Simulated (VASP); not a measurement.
# AlRh2 (Fm-3m) in VASP: relaxation of cell and atoms with PBE

Aim: the relaxation of cell and atoms of AlRh2 with PBE.

All numbers are computed with VASP 6.6.1; they aren't measurements. Logs are shortened: lines on timing, memory, paths and dates and some standing lists are left out, and cuts for length are marked.

### Step 1. The cell of the first run

It takes space group Fm-3m (No. 225, cubic). Conventional cell: a = 5.506 Å, b = 5.506 Å, c = 5.506 Å, α = 90.00°, β = 90.00°, γ = 90.00°. Al (site symmetry m-3m) has 8 Rh at 2.38 Å within 3.1 Å. Rh (site symmetry -43m) has 4 Al at 2.38 Å and 6 Rh at 2.75 Å within 3.1 Å.

The cell was generated, and may not be a known phase.

### Step 2. Relaxation of cell and atoms, PBE

Input file INCAR:

```
SYSTEM = AlRh2
ALGO = Normal
EDIFF = 1E-7
EDIFFG = -0.04
ENCUT = 500
GGA = PE
GGA_COMPAT = .FALSE.
IBRION = 2
ISIF = 3
ISMEAR = 0
LASPH = .TRUE.
LCHARG = .FALSE.
LREAL = .FALSE.
LWAVE = .FALSE.
NELM = 120
NELMIN = 4
NSW = 90
PREC = Accurate
SIGMA = 0.1
```

Input file KPOINTS:

```
k-points
0
G
  6 6 6
  0 0 0
```

Input file POSCAR:

```
AlRh2
1.0
    0.0000000000      2.7529311000      2.7529311000
    2.7529311000      0.0000000000      2.7529311000
    2.7529311000      2.7529311000      0.0000000000
Al Rh
1 2
Direct
    0.0000000000      0.0000000000      0.0000000000
    0.7500000000      0.7500000000      0.7500000000
    0.2500000000      0.2500000000      0.2500000000
```

Potentials or basis: VASP PAW PBE potentials, release 64 (Al, Rh_pv).

Run with:

```sh
cat potpaw_PBE.64/Al/POTCAR potpaw_PBE.64/Rh_pv/POTCAR > POTCAR
mpirun -np 1 vasp_std > vasp.out
```

OUTCAR:

```text
SYSTEM = AlRh2
   EDIFF = 1E-7
   EDIFFG = -0.04
   ENCUT = 500
   GGA = PE
   IBRION = 2
   ISIF = 3
   ISMEAR = 0
   LASPH = .TRUE.
   LREAL = .FALSE.
   NELM = 120
   NELMIN = 4
   NSW = 90
   PREC = Accurate

 ion  position               nearest neighbor table
   1  0.000  0.000  0.000-   2 2.38   2 2.38   2 2.38   2 2.38   3 2.38   3 2.38   3 2.38   3 2.38

   2  0.750  0.750  0.750-   1 2.38   1 2.38   1 2.38   1 2.38   3 2.75   3 2.75   3 2.75   3 2.75
                             3 2.75   3 2.75
   3  0.250  0.250  0.250-   1 2.38   1 2.38   1 2.38   1 2.38   2 2.75   2 2.75   2 2.75   2 2.75
                             2 2.75   2 2.75

  LATTYP: Found a face centered cubic cell.
 ALAT       =     5.5058622000

  Lattice vectors:

 A1 = (   0.0000000000,   2.7529311000,   2.7529311000)
 A2 = (   2.7529311000,   0.0000000000,   2.7529311000)
 A3 = (   2.7529311000,   2.7529311000,   0.0000000000)

Analysis of symmetry for initial positions (statically):
=====================================================================
 Subroutine PRICEL returns:
 Original cell was already a primitive cell.

 Routine SETGRP: Setting up the symmetry group for a
 face centered cubic supercell.

 Subroutine GETGRP returns: Found 48 space group operations
 (whereof 48 operations were pure point group operations)
 out of a pool of 48 trial point group operations.

The static configuration has the point symmetry O_h .

Analysis of symmetry for dynamics (positions and initial velocities):
=====================================================================
 Subroutine PRICEL returns:
 Original cell was already a primitive cell.

 Routine SETGRP: Setting up the symmetry group for a
 face centered cubic supercell.

 Subroutine GETGRP returns: Found 48 space group operations
 (whereof 48 operations were pure point group operations)
 out of a pool of 48 trial point group operations.

The dynamic configuration has the point symmetry O_h .

 Subroutine INISYM returns: Found 48 space group operations
 (whereof 48 operations are pure point group operations),
 and found     1 'primitive' translations

----------------------------------------------------------------------------------------

                                     Primitive cell

  volume of cell :      41.7269

  direct lattice vectors                    reciprocal lattice vectors
     0.000000000  2.752931100  2.752931100    -0.181624596  0.181624596  0.181624596
     2.752931100  0.000000000  2.752931100     0.181624596 -0.181624596  0.181624596
[... 68 lines left out ...]
 SYSTEM =  AlRh2
   PREC   = accura    normal or accurate (medium, high low for compatibility)
   ISTART =      0    job   : 0-new  1-cont  2-samecut
   ICHARG =      2    charge: 1-file 2-atom 10-const
   ISPIN  =      1    spin polarized calculation?
   LNONCOLLINEAR =      F non collinear calculations
   LSORBIT =      F    spin-orbit coupling
   LASPH  =      T    aspherical Exc in radial PAW
   ENCUT  =  500.0 eV  36.75 Ry    6.06 a.u.   7.10  7.10  7.10*2*pi/ulx,y,z
   NELM   =    120;   NELMIN=  4; NELMDL= -5     # of ELM steps
   EDIFF  = 0.1E-06   stopping-criterion for ELM
   LREAL  =      F    real-space projection
   EDIFFG = -.4E-01   stopping-criterion for IOM
   NSW    =     90    number of steps for IOM
   IBRION =      2    ionic relax: 0-MD 1-quasi-New 2-CG
   NFREE  =      1    steps in history (QN), initial steepest desc. (CG)
   ISIF   =      3    stress and relaxation
   ISYM   =      2    0-nonsym 1-usesym 2-fastsym
   POTIM  = 0.5000    time-step for ionic-motion
   TEBEG  =    0.0;   TEEND  =   0.0 temperature during run
   PSTRESS=    0.0 pullay stress
   NELECT =      33.0000    total number of electrons
   NUPDOWN=      -1.0000    fix difference up-down
   EMIN   =  10.00;   EMAX   =-10.00  energy-range for DOS
   EFERMI =   0.00;   METHOD = LEGACY
   ISMEAR =     0;   SIGMA  =   0.10  broadening in eV -4-tet -1-fermi 0-gaus
   EFERMI_NEDOS =   21; number of points for ismear=-14 and -15
   IALGO  =     38    algorithm
   IMIX   =      4    mixing-type and parameters
     AMIX     =   0.40;   BMIX     =  1.00
     AMIX_MAG =   1.60;   BMIX_MAG =  1.00
  volume/ion in A,a.u.               =      13.91        93.86
  Fermi-wavevector in a.u.,A,eV,Ry     =   1.513936  2.860924 31.184577  2.292002
  Thomas-Fermi vector in A             =   2.623660
   LORBIT       =      0    0 simple, 1 ext, 2 COOP (PROOUT), +10 PAW based schemes
   GGA     = PE    functional components
   LHFCALC =     F    Hartree Fock is set to
   AEXX    =    0.0000 exact exchange contribution
   IVDW    =     0    specifies the selected vdW correction
   LEPSILON=     F    determine dielectric tensor
   LRPA    =     F    only Hartree local field effects (RPA)
 conjugate gradient relaxation of ions
 non-spin polarized calculation
 Gauss-broadening in eV      SIGMA  =   0.10
  energy-cutoff  :      500.00
  volume of cell :       41.73
 maximum number of plane-waves:      1068
   NGX = 15   NGY = 15   NGZ = 15

--------------------------------------- Ionic step        1  -------------------------------------------

 number of electron      32.9999999 magnetization

 Free energy of the ion-electron system (eV)
  ---------------------------------------------------
  ext. energy  EPLUGINS =         0.00000000
  ---------------------------------------------------
  free energy    TOTEN  =       -18.79203963 eV

  energy without entropy =      -18.77964963  energy(sigma->0) =      -18.78584463

------------------------ aborting loop because EDIFF is reached ----------------------------------------

  FORCE on cell =-STRESS in cart. coord.  units (eV):
  Direction    XX          YY          ZZ          XY          YZ          ZX
  --------------------------------------------------------------------------------------
  -------------------------------------------------------------------------------------
  Total        6.8338893      6.8338893      6.8338893     -0.0000000     -0.0000000      0.0000000
  in kB      262.3991958    262.3991958    262.3991958     -0.0000000     -0.0000000      0.0000000
  external PRESSURE =     262.3991958 kB  Pullay stress =       0.0000000 kB
[... 98 lines left out ...]
--------------------------------------- Ionic step        4  -------------------------------------------

 number of electron      32.9999977 magnetization

 Free energy of the ion-electron system (eV)
  ---------------------------------------------------
  ext. energy  EPLUGINS =         0.00000000
  ---------------------------------------------------
  free energy    TOTEN  =       -19.19432287 eV

  energy without entropy =      -19.18071221  energy(sigma->0) =      -19.18751754

 E-fermi :   8.2125     XC(G=0): -12.0110

 val. band max:        8.1827788090   @ k =   0.0000   0.0000   0.0000
 cond. band min:       8.2758097032   @ k =   0.5000   0.1667   0.0000
 fundamental gap:      0.0930308943
 Fermi energy:         8.2124815912

 k-point     1 :       0.0000    0.0000    0.0000
  band No.  band energies     occupation
      1     -37.4370      2.00000
      2     -37.4370      2.00000
      3     -37.4370      2.00000
      4     -37.2727      2.00000
      5     -37.2727      2.00000
      6     -37.2727      2.00000
[... 387 lines left out ...]
  FREE ENERGIE OF THE ION-ELECTRON SYSTEM (eV)
  ---------------------------------------------------
  free  energy   TOTEN  =       -19.1943228714 eV

  energy  without entropy=      -19.1807122063  energy(sigma->0) =      -19.18751754

 reached required accuracy - stopping structural energy minimisation
```

It took 57 s on 1 thread of Intel Xeon 8481C, shared host; peak memory 0.16 GiB.

What came out:

- Free energy: -19.1943 eV
- Relaxed volume: 15.76 Å³/atom
- Relaxed cell: a = 4.059 Å, b = 4.059 Å, c = 4.059 Å, α = 60.00°, β = 60.00°, γ = 60.00°
- Space group after relaxing (to 0.1 Å): Fm-3m (No. 225)
- Energy gained by relaxing: 134.1 meV/atom
- Ionic steps: 4
- Pressure after relaxing: -0.1 GPa
- Band gap on the k mesh: zero (an odd number of electrons rules out a gap without spin polarisation)

The path:
```
step  energy change (eV)  largest force (eV/Å)  pressure (GPa)  volume (Å³)
   1              0.0000                0.0000           26.24        41.73
   2              0.3161                0.0000          -19.67        57.05
   3             -0.4015                0.0000           -0.94        47.52
   4             -0.4023                0.0000           -0.15        47.28
```

Final structure:
```
Al Rh
1.0
     0.00000    2.86998    2.86998
     2.86998    0.00000    2.86998
     2.86998    2.86998    0.00000
Al Rh
1 2
Cartesian
  0.0000 0.0000 0.0000
  4.3050 4.3050 4.3050
  1.4350 1.4350 1.4350
```

The gap in the log of VASP goes by the Fermi energy; the results here count the filled bands.